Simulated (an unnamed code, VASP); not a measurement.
# One calculation of MoS2, two programs

```
CELL_PARAMETERS angstrom
3.21377 0.00000 0.00000
-1.60688 2.78320 0.00000
0.00000 0.00000 30.10281
ATOMIC_POSITIONS crystal
Mo 0.00000 0.00000 0.29898
S 0.33333 0.66667 0.35066
S 0.66667 0.33333 0.24729
```

Alike in both runs: task single point; functional PBE; k mesh 6 × 6 × 1; occupations fermi-dirac, width 0.02 eV; collinear spin.

|  | VASP | unnamed code |
| --- | --- | --- |
| version | VASP 6.6.1 | unnamed code |
| potentials or method | VASP PAW PBE potentials, release 64 (Mo_sv, S) | plane waves |
| plane-wave cutoff (eV) | 400 | 420 |
| valence electrons in the cell | 26 | 26 |

The unnamed code gave:

```
gap on the k mesh at the Fermi level (eV) : none
rms of the force components (eV/Å)        : 0.109
```

Which values does VASP return?

gap on the k mesh at the Fermi level (eV): none; rms of the force components (eV/Å): 0.106.

Atom by atom the forces differ by 0.002 eV/Å (rms over components). A gap of «none» marks a metal or a gap that the smearing closes. The functional is the same, so the differences come from potentials, cutoffs and numerics. The unnamed code's warnings: filled band counts differ across k points, moment headroom below auto, seeded moment not kept.

The k mesh is coarse, so the values compare programs but aren't converged.

Run times:

|  | VASP | unnamed code |
| --- | --- | --- |
| wall time | not given | 2.8 s |
| run on | 1 core | 4 threads |
| processor | Intel Xeon 8259CL | Arm Neoverse V1 |
| launch command | `mpirun -np 1 vasp_std > vasp.out` | `dft run input.yaml --threads 4 --pin off --max-ram 4608MiB --backend cpu --events-out ev --progress --plain --runs-dir out` |

Each time is that of a single run on a shared host, so it is rough. A run may also have computed things that aren't shown. The unnamed code was a development build.
